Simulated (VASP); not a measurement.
WSe2: single point with r2SCAN

System: WSe2, a slab with vacuum.

```
CELL_PARAMETERS angstrom
3.32786 0.00000 0.00000
-1.66393 2.88201 0.00000
0.00000 0.00000 30.72193
ATOMIC_POSITIONS crystal
W 0.00000 0.00000 0.29295
Se 0.33333 0.66667 0.34740
Se 0.66667 0.33333 0.23850
```

```json
{
  "Program": "VASP 6.6.1",
  "Task": "single point",
  "Functional": "r2SCAN",
  "Potentials or basis": "VASP PAW PBE potentials, release 64 (W_sv, Se)",
  "Cutoff": "520 eV",
  "k mesh": "12 × 12 × 1",
  "Occupations": "fermi-dirac, width 0.02 eV",
  "Spin": "no spin polarisation",
  "Dipole correction": "yes",
  "Further INCAR settings": "ALGO = Normal; EDIFF = 1e-07; NBANDS = 20"
}
```

```yaml
Largest_force: 0.035 eV/Å
Band_gap_on_the_k_mesh: zero (bands 13 and 14 overlap by 0.64 eV)
```

Forces in eV/Å, atoms in the order of the input:
```
W    0.000  0.000  0.000
Se   0.000  0.000  0.035
Se   0.000  0.000 -0.035
```

Levels at points of the mesh, in eV from the Fermi level:
```csv
k point,band 9,band 10,band 11,band 12,band 13,band 14,band 15,band 16,band 17,band 18
"(0.00, 0.00, 0.00)",-3.88,-3.40,-1.13,-0.88,-0.88,-0.14,-0.14,3.54,3.54,4.10
"(0.50, 0.00, 0.00)",-5.15,-4.16,-3.39,-2.27,-1.85,1.29,1.94,3.67,3.68,4.66
```

Wall time 7.6 min on 1 thread of Intel(R) Xeon(R) 6975P-C (Granite Rapids), with other jobs on the host, peak memory 0.54 GiB.

Caveat: the PAW data sets were made with another functional, which shifts forces and pressure a little; spin-orbit coupling is left out, which moves the levels of the heavy elements.
